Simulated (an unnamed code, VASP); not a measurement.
Two plane-wave programs on Hf3TiN4

```
CELL_PARAMETERS angstrom
4.49046 0.00000 0.00000
0.00000 4.49046 0.00000
0.00000 0.00000 4.49046
ATOMIC_POSITIONS crystal
Hf 0.50000 0.00000 0.00000
Hf 0.00000 0.00000 0.50000
Hf 0.00000 0.50000 0.00000
Ti 0.50000 0.50000 0.50000
N 0.00000 0.50000 0.50000
N 0.50000 0.50000 0.00000
N 0.00000 0.00000 0.00000
N 0.50000 0.00000 0.50000
```

Alike in both runs: functional PBE; k mesh 8 × 8 × 8; occupations gaussian, width 0.1 eV; no spin polarisation.

The unnamed code relaxed the structure, and its values are those at the end. VASP's run is a single point on that final structure, the one shown.

```csv
,VASP,unnamed code
version,VASP 6.6.1,unnamed code
potentials or method,"VASP PAW PBE potentials, release 64 (Hf_pv, Ti_sv, N), cutoff 520 eV","scalar-relativistic, plane waves, PAW"
valence electrons in the cell,62,110
```

```csv
,VASP,unnamed code,unnamed code less VASP
gap on the k mesh at the Fermi level (eV),none,none,-
pressure (GPa),-1.8,0.0,+1.79
```

A gap of «none» marks a metal or a gap that the smearing closes. With one functional, cell and mesh, what is left measures potentials, basis and numerics. VASP's potentials hold 62 valence electrons a cell and the unnamed code's 110, so a difference there can come from the potentials and not from the codes.

Spin-orbit coupling is off throughout.

How long it took:

|  | unnamed code | VASP |
| --- | --- | --- |
| wall time | 66 s | not given |
| run on | 1 thread | 1 core |
| processor | AMD EPYC (Zen 3) | Intel Xeon Platinum 8488C (Sapphire Rapids) |
| launch command | `dft run input.yaml --threads 1 --pin off --max-ram 2560MiB --backend cpu --events-out ev --progress --plain --runs-dir out` | `mpirun -np 1 vasp_std > vasp.out` |

Each time is that of a single run on a host shared with other jobs, which can slow it. The unnamed code's time covers its whole relaxation, of 2 steps. The unnamed code was a development build.
